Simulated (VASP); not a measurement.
Set up this calculation in VASP 6.6.1, as the native input.

```
Task                   : single point
Functional             : PBE
Potentials or basis    : VASP PAW PBE potentials, release 64 (Bi_d, O)
Cutoff                 : 600 eV
k mesh                 : 3 × 3 × 3
Occupations            : gaussian, width 0.1 eV
Spin                   : no spin polarisation
Dipole correction      : no
Further INCAR settings : ALGO = Normal; EDIFF = 1e-06; NBANDS = 18
```

The structure of BiO lies in POSCAR:

```
BiO
1.0
    1.9998985427      1.1546419620      3.1223286876
   -1.9998985427      1.1546419620      3.1223286876
    0.0000000000     -2.3092839240      3.1223286876
Bi O
1 1
Direct
    0.0072720000      0.0072720000      0.0072720000
    0.2677280000      0.2677280000      0.2677280000
```

The input as run:

INCAR

```
ALGO = Normal ; EDIFF = 1E-6
ENCUT = 600 ; GGA = PE
GGA_COMPAT = F ; ISIF = 2
ISMEAR = 0 ; LASPH = T
LCHARG = F ; LREAL = F
LWAVE = F ; NBANDS = 18
NELM = 120 ; PREC = Accurate
SIGMA = 0.1
```

KPOINTS

```
k-points
0
Gamma
  3 3 3
```

Potentials or basis: VASP PAW PBE potentials, release 64 (Bi_d, O).

Command:

```bash
$ cat potpaw_PBE.64/Bi_d/POTCAR potpaw_PBE.64/O/POTCAR > POTCAR
$ mpirun -np 1 vasp_std > vasp.out
```

Results of the run:

```json
{
 "Pressure": "-0.2 GPa",
 "Largest force": "0.030 eV/Å",
 "Band gap on the k mesh": "zero (an odd number of electrons rules out a gap without spin polarisation)"
}
```

Caveat: the k points lie up to 0.64 Å⁻¹ apart, too coarse for converged energies and pressures of a metal; spin-orbit coupling is left out, which moves the levels of the heavy elements; an odd number of electrons without spin polarisation forces a metal; a magnetic or distorted state may lie lower.

Wall time 6.6 s on 1 thread of Intel(R) Xeon(R) Platinum 8259CL CPU @ 2.50GHz (Skylake/Cascade Lake), with other jobs on the host, peak memory 0.17 GiB.
